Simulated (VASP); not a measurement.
Wanted: the native input for a VASP 6.6.1 run.

```yaml
Task: single point
Functional: PBEsol
Potentials_or_basis: VASP PAW PBE potentials, release 64 (Ba_sv, Ti_sv, O)
Cutoff: 600 eV
k_mesh: 9 × 9 × 9
Occupations: gaussian, width 0.1 eV
Spin: no spin polarisation
Dipole_correction: no
Further_INCAR_settings: ALGO = Normal; EDIFF = 1e-06; NBANDS = 28
```

The structure of BaTiO3 lies in POSCAR:

```
BaTiO3
1.0
    3.9855000000      0.0000000000      0.0000000000
    0.0000000000      2.8369000000      2.8451500000
    0.0000000000     -2.8369000000      2.8451500000
Ba Ti O
1 1 3
Direct
    0.0000000000      0.0000000000      0.0000000000
    0.5000000000      0.5124000000      0.5124000000
    0.5000000000      0.9918400000      0.5052400000
    0.5000000000      0.5052400000      0.9918400000
    0.0000000000      0.4874000000      0.4874000000
```

These files were run (other wordings do the same):

INCAR

```
SYSTEM = BaTiO3
ALGO = Normal
EDIFF = 1E-6
ENCUT = 600
GGA = PS
GGA_COMPAT = .FALSE.
ISIF = 2
ISMEAR = 0
LASPH = .TRUE.
LCHARG = .FALSE.
LREAL = .FALSE.
LWAVE = .FALSE.
NBANDS = 28
NELM = 120
PREC = Accurate
SIGMA = 0.1
```

KPOINTS

```
k-points
0
G
  9 9 9
  0 0 0
```

Potentials or basis: VASP PAW PBE potentials, release 64 (Ba_sv, Ti_sv, O).

Launch:

```bash
$ cat potpaw_PBE.64/Ba_sv/POTCAR potpaw_PBE.64/Ti_sv/POTCAR potpaw_PBE.64/O/POTCAR > POTCAR
$ mpirun -np 1 vasp_std > vasp.out
```

Results of the run:

```yaml
Pressure: -2.3 GPa
Largest_force: 0.279 eV/Å
Band_gap_on_the_k_mesh: 1.85 eV (least direct gap 2.01 eV)
```

Caveat: the PAW data sets were made with another functional, which shifts forces and pressure a little; spin-orbit coupling is left out, which moves the levels of the heavy elements.

Wall time 3.3 min on 1 thread of Oxide Virtual Turin-like Processor, with other jobs on the host, peak memory 0.35 GiB.
